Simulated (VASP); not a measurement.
# Li (Fm-3m) in VASP: single point with r2SCAN

Aim: the single point of Li with r2SCAN.

All numbers are computed with VASP 6.6.1; they aren't measurements. Logs are shortened: lines on timing, memory, paths and dates and some standing lists are left out, and cuts for length are marked.

## 1. The cell of the first run

Symmetry: Fm-3m, No. 225, cubic system. The conventional cell has a = 4.383 Å, b = 4.383 Å, c = 4.383 Å, α = 90.00°, β = 90.00°, γ = 90.00°. Li (site symmetry m-3m) has 12 Li at 3.10 Å within 4.1 Å.

This isn't the form of Li at room conditions, which is bcc.

## 2. Single point, r2SCAN

POSCAR reads:

```
Li
1.0
    0.0000000000      2.1913624084      2.1913624084
    2.1913624084      0.0000000000      2.1913624084
    2.1913624084      2.1913624084      0.0000000000
Li
1
Direct
    0.0000000000      0.0000000000      0.0000000000
```

INCAR.step1 reads:

```
PREC = Accurate ; ENCUT = 830
ISMEAR = -1 ; SIGMA = 0.1
LREAL = F ; LASPH = T
NELM = 120 ; NBANDS = 8
GGA = PE ; ALGO = Normal
EDIFF = 1E-5 ; LWAVE = T
LCHARG = F ; GGA_COMPAT = F
```

INCAR.step2 reads:

```
PREC = Accurate ; ENCUT = 830
EDIFF = 1E-6 ; ISMEAR = -1
SIGMA = 0.1 ; LREAL = F
LASPH = T ; NELM = 120
ALGO = Normal ; ISIF = 2
LWAVE = F ; LCHARG = T
METAGGA = R2SCAN ; LMIXTAU = T
LELF = T ; LVHAR = T
NBANDS = 8 ; ISTART = 1
GGA_COMPAT = F
```

KPOINTS reads:

```
regular mesh
0
Gamma
  8 8 8
```

Potentials or basis: VASP PAW PBE potentials, release 64 (Li_sv).

The run is started by

```sh
cat potpaw_PBE.64/Li_sv/POTCAR > POTCAR
cp INCAR.step1 INCAR
mpirun -np 1 vasp_std > vasp.out
cp INCAR.step2 INCAR
mpirun -np 1 vasp_std > vasp.out
```

OUTCAR:

```text
PREC = Accurate
   ENCUT = 830
   EDIFF = 1E-6
   ISMEAR = -1
   LREAL = F
   LASPH = T
   NELM = 120
   ISIF = 2
   METAGGA = R2SCAN
   ISTART = 1

 ion  position               nearest neighbor table
   1  0.000  0.000  0.000-

  LATTYP: Found a face centered cubic cell.
 ALAT       =     4.3827248168

  Lattice vectors:

 A1 = (   0.0000000000,   2.1913624084,   2.1913624084)
 A2 = (   2.1913624084,   0.0000000000,   2.1913624084)
 A3 = (   2.1913624084,   2.1913624084,   0.0000000000)

Analysis of symmetry for initial positions (statically):
=====================================================================
 Subroutine PRICEL returns:
 Original cell was already a primitive cell.

 Routine SETGRP: Setting up the symmetry group for a
 face centered cubic supercell.

 Subroutine GETGRP returns: Found 48 space group operations
 (whereof 48 operations were pure point group operations)
 out of a pool of 48 trial point group operations.

The static configuration has the point symmetry O_h .

Analysis of symmetry for dynamics (positions and initial velocities):
=====================================================================
 Subroutine PRICEL returns:
 Original cell was already a primitive cell.

 Routine SETGRP: Setting up the symmetry group for a
 face centered cubic supercell.

 Subroutine GETGRP returns: Found 48 space group operations
 (whereof 48 operations were pure point group operations)
 out of a pool of 48 trial point group operations.

The dynamic configuration has the point symmetry O_h .

 Subroutine INISYM returns: Found 48 space group operations
 (whereof 48 operations are pure point group operations),
 and found     1 'primitive' translations

----------------------------------------------------------------------------------------

                                     Primitive cell

  volume of cell :      21.0461

  direct lattice vectors                    reciprocal lattice vectors
     0.000000000  2.191362408  2.191362408    -0.228168558  0.228168558  0.228168558
     2.191362408  0.000000000  2.191362408     0.228168558 -0.228168558  0.228168558
     2.191362408  2.191362408  0.000000000     0.228168558  0.228168558 -0.228168558

  length of vectors
     3.099054438  3.099054438  3.099054438     0.395199535  0.395199535  0.395199535

  position of ions in fractional coordinates (direct lattice)
     0.000000000  0.000000000  0.000000000

  ion indices of the primitive-cell ions
   primitive index   ion index
                 1           1

----------------------------------------------------------------------------------------

 KPOINTS: regular mesh

Automatic generation of k-mesh.
 Grid dimensions read from file:
 generate k-points for:    8    8    8

 Generating k-lattice:

  Cartesian coordinates                     Fractional coordinates (reciprocal lattice)
    -0.028521070  0.028521070  0.028521070     0.125000000  0.000000000  0.000000000
     0.028521070 -0.028521070  0.028521070     0.000000000  0.125000000  0.000000000
     0.028521070  0.028521070 -0.028521070     0.000000000  0.000000000  0.125000000

  Length of vectors
     0.049399942  0.049399942  0.049399942

  Shift w.r.t. Gamma in fractional coordinates (k-lattice)
     0.000000000  0.000000000  0.000000000

 Subroutine IBZKPT returns following result:
 ===========================================

 Found     29 irreducible k-points:

 Following reciprocal coordinates:
            Coordinates               Weight
  0.000000  0.000000  0.000000      1.000000
  0.125000  0.000000  0.000000      8.000000
  0.250000  0.000000  0.000000      8.000000
  0.375000  0.000000  0.000000      8.000000
  0.500000  0.000000  0.000000      4.000000
  0.125000  0.125000  0.000000      6.000000
[... 16 lines left out ...]
  0.500000  0.250000  0.125000     48.000000
 -0.375000  0.250000  0.125000     24.000000
 [... further k-points ...]
   k-points           NKPTS =     29   k-points in BZ     NKDIM =     29   number of bands    NBANDS=      8
   number of dos      NEDOS =    301   number of ions     NIONS =      1
   total plane-waves  NPLWV =  27000
   dimension x,y,z NGX =    30 NGY =   30 NGZ =   30
   dimension x,y,z NGXF=    60 NGYF=   60 NGZF=   60
   ions per type =               1
   NGX,Y,Z   is equivalent  to a cutoff of  16.09, 16.09, 16.09 a.u.
   NGXF,Y,Z  is equivalent  to a cutoff of  32.19, 32.19, 32.19 a.u.
 SYSTEM =  unknown system
   PREC   = accura    normal or accurate (medium, high low for compatibility)
   ISTART =      1    job   : 0-new  1-cont  2-samecut
   ICHARG =      0    charge: 1-file 2-atom 10-const
   ISPIN  =      1    spin polarized calculation?
   LNONCOLLINEAR =      F non collinear calculations
   LSORBIT =      F    spin-orbit coupling
   LASPH  =      T    aspherical Exc in radial PAW
   ENCUT  =  830.0 eV  61.00 Ry    7.81 a.u.   7.28  7.28  7.28*2*pi/ulx,y,z
   NELM   =    120;   NELMIN=  2; NELMDL=  0     # of ELM steps
   EDIFF  = 0.1E-05   stopping-criterion for ELM
   LREAL  =      F    real-space projection
   EDIFFG = 0.1E-04   stopping-criterion for IOM
   NSW    =      0    number of steps for IOM
   IBRION =     -1    ionic relax: 0-MD 1-quasi-New 2-CG
   NFREE  =      0    steps in history (QN), initial steepest desc. (CG)
   ISIF   =      2    stress and relaxation
   ISYM   =      2    0-nonsym 1-usesym 2-fastsym
   POTIM  = 0.5000    time-step for ionic-motion
   TEBEG  =    0.0;   TEEND  =   0.0 temperature during run
   PSTRESS=    0.0 pullay stress
   NELECT =       3.0000    total number of electrons
   NUPDOWN=      -1.0000    fix difference up-down
   EMIN   =  10.00;   EMAX   =-10.00  energy-range for DOS
   EFERMI =   0.00;   METHOD = LEGACY
   ISMEAR =    -1;   SIGMA  =   0.10  broadening in eV -4-tet -1-fermi 0-gaus
   EFERMI_NEDOS =   21; number of points for ismear=-14 and -15
   IALGO  =     38    algorithm
   IMIX   =      4    mixing-type and parameters
     AMIX     =   0.40;   BMIX     =  1.00
     AMIX_MAG =   1.60;   BMIX_MAG =  1.00
  volume/ion in A,a.u.               =      21.05       142.03
  Fermi-wavevector in a.u.,A,eV,Ry     =   0.855180  1.616057  9.950395  0.731333
  Thomas-Fermi vector in A             =   1.971890
   LORBIT       =      0    0 simple, 1 ext, 2 COOP (PROOUT), +10 PAW based schemes
   METAGGA = R2SCAN    functional components
   LHFCALC =     F    Hartree Fock is set to
   AEXX    =    0.0000 exact exchange contribution
   IVDW    =     0    specifies the selected vdW correction
   LEPSILON=     F    determine dielectric tensor
   LRPA    =     F    only Hartree local field effects (RPA)
 non-spin polarized calculation
  energy-cutoff  :      830.00
  volume of cell :       21.05
 maximum number of plane-waves:      1158
 NGX is ok and might be reduce to    30

 number of electron       2.9999999 magnetization

 Free energy of the ion-electron system (eV)
  ---------------------------------------------------
  ext. energy  EPLUGINS =         0.00000000
  ---------------------------------------------------
  free energy    TOTEN  =        -2.38751133 eV

  energy without entropy =       -2.37206729  energy(sigma->0) =       -2.37978931

 E-fermi :   0.4397     XC(G=0):  -7.3509

 val. band max:        0.3299721494   @ k =   0.3750   0.3750   0.0000
 cond. band min:       0.5364287638   @ k =   0.5000   0.0000   0.0000
 fundamental gap:      0.2064566143
 Fermi energy:         0.4396931495

 k-point     1 :       0.0000    0.0000    0.0000
  band No.  band energies     occupation
      1     -47.6076      2.00000
      2      -3.2900      2.00000
      3      16.1076      0.00000
      4      16.1076      0.00000
      5      16.1076      0.00000
      6      19.4566      0.00000
      7      19.4567      0.00000
      8      19.4567      0.00000

 k-point     2 :       0.1250    0.0000    0.0000
  band No.  band energies     occupation
      1     -47.6052      2.00000
      2      -2.9896      2.00000
      3      13.1409      0.00000
      4      15.4604      0.00000
      5      15.4604      0.00000
      6      18.9461      0.00000
      7      20.5542      0.00000
      8      20.5542      0.00000

 k-point     3 :       0.2500    0.0000    0.0000
  band No.  band energies     occupation
      1     -47.5994      2.00000
      2      -2.0922      2.00000
      3       8.9746      0.00000
      4      14.6622      0.00000
      5      14.6622      0.00000
      6      19.3723      0.00000
      7      20.0704      0.00000
      8      20.0704      0.00000

 k-point     4 :       0.3750    0.0000    0.0000
  band No.  band energies     occupation
      1     -47.5936      2.00000
      2      -0.6587      1.99997
      3       5.4634      0.00000
      4      14.2833      0.00000
      5      14.2833      0.00000
      6      18.4028      0.00000
      7      18.4028      0.00000
      8      18.9135      0.00000

 k-point     5 :       0.5000    0.0000    0.0000
  band No.  band energies     occupation
      1     -47.5911      2.00000
      2       0.5364      0.55082
      3       3.5645      0.00000
      4      14.2112      0.00000
      5      14.2112      0.00000
      6      17.7499      0.00000
      7      17.7499      0.00000
      8      18.5857      0.00000

 k-point     6 :       0.1250    0.1250    0.0000
  band No.  band energies     occupation
      1     -47.6044      2.00000
      2      -2.8883      2.00000
      3      13.9549      0.00000
      4      13.9549      0.00000
      5      16.0559      0.00000
      6      16.2698      0.00000
      7      19.7029      0.00000
      8      22.3595      0.00000

 k-point     7 :       0.2500    0.1250    0.0000
  band No.  band energies     occupation
      1     -47.5997      2.00000
      2      -2.1846      2.00000
      3      10.4567      0.00000
      4      12.8946      0.00000
      5      15.4463      0.00000
      6      16.3311      0.00000
      7      18.2202      0.00000
      8      23.2448      0.00000
[... 133 lines left out ...]
 k-point    20 :      -0.3750    0.3750    0.0000
  band No.  band energies     occupation
      1     -47.5863      2.00000
      2       3.2221      0.00000
      3       3.7654      0.00000
      4       7.2578      0.00000
      5      10.5835      0.00000
      6      15.1380      0.00000
      7      19.9801      0.00000
      8      26.4814      0.00000

 k-point    21 :       0.5000    0.5000    0.0000
  band No.  band energies     occupation
      1     -47.5859      2.00000
      2       2.1853      0.00000
      3       5.4240      0.00000
      4       9.6002      0.00000
      5       9.6002      0.00000
      6      11.5348      0.00000
      7      16.8348      0.00000
      8      32.3834      0.00000

 k-point    22 :       0.3750    0.2500    0.1250
  band No.  band energies     occupation
      1     -47.5951      2.00000
      2      -1.2750      2.00000
      3       8.8579      0.00000
      4      10.6058      0.00000
      5      13.6585      0.00000
      6      17.3601      0.00000
      7      17.4226      0.00000
      8      22.7236      0.00000

 k-point    23 :       0.5000    0.2500    0.1250
  band No.  band energies     occupation
      1     -47.5904      2.00000
      2       0.2084      1.81985
      3       5.8666      0.00000
      4       9.8518      0.00000
      5      12.0428      0.00000
      6      16.9261      0.00000
      7      19.8465      0.00000
      8      22.2049      0.00000

 k-point    24 :      -0.3750    0.2500    0.1250
  band No.  band energies     occupation
      1     -47.5885      2.00000
      2       1.5687      0.00002
      3       3.8721      0.00000
      4       9.8006      0.00000
      5      11.3908      0.00000
      6      16.7456      0.00000
      7      20.4904      0.00000
      8      24.2425      0.00000

 [... further k-points ...]

------------------------ aborting loop because EDIFF is reached ----------------------------------------

  FORCE on cell =-STRESS in cart. coord.  units (eV):
  Direction    XX          YY          ZZ          XY          YZ          ZX
  --------------------------------------------------------------------------------------
  -------------------------------------------------------------------------------------
  Total       -0.0123040     -0.0123040     -0.0123040     -0.0000000      0.0000000      0.0000000
  in kB       -0.9366623     -0.9366623     -0.9366623     -0.0000000      0.0000000      0.0000000
  external PRESSURE =      -0.9366623 kB  Pullay stress =       0.0000000 kB

 VOLUME and BASIS-vectors are now :
 -----------------------------------------------------------------------------
  energy-cutoff  :      830.00
  volume of cell :       21.05
      direct lattice vectors                 reciprocal lattice vectors
     0.000000000  2.191362408  2.191362408    -0.228168558  0.228168558  0.228168558
     2.191362408  0.000000000  2.191362408     0.228168558 -0.228168558  0.228168558
     2.191362408  2.191362408  0.000000000     0.228168558  0.228168558 -0.228168558

 POSITION                                       TOTAL-FORCE (eV/Angst)
 -----------------------------------------------------------------------------------
      0.00000      0.00000      0.00000         0.000000      0.000000     -0.000000
 -----------------------------------------------------------------------------------
    total drift:                               -0.000000     -0.000000      0.000000

  FREE ENERGIE OF THE ION-ELECTRON SYSTEM (eV)
  ---------------------------------------------------
  free  energy   TOTEN  =        -2.3875113255 eV

  energy  without entropy=       -2.3720672904  energy(sigma->0) =       -2.37978931
```

Run time: 67 s. Hardware: 1 thread of Intel Xeon (Emerald Rapids), shared host; peak memory 0.16 GiB.

Results:

* Free energy: -2.3875 eV
* Pressure: -0.1 GPa
* Band gap on the k mesh: zero (an odd number of electrons rules out a gap without spin polarisation)

Levels at points of the mesh, in eV from the Fermi level:
```csv
k point,band 1,band 2,band 3,band 4,band 5,band 6
"(0.00, 0.00, 0.00)",-48.05,-3.73,15.67,15.67,15.67,19.02
"(0.50, 0.00, 0.00)",-48.03,0.10,3.12,13.77,13.77,17.31
"(0.50, 0.50, 0.00)",-48.03,1.75,4.98,9.16,9.16,11.10
```

Caveat: the PAW data sets were made with another functional, which shifts forces and pressure a little.

The gap in the log of VASP goes by the Fermi energy; the results here count the filled bands.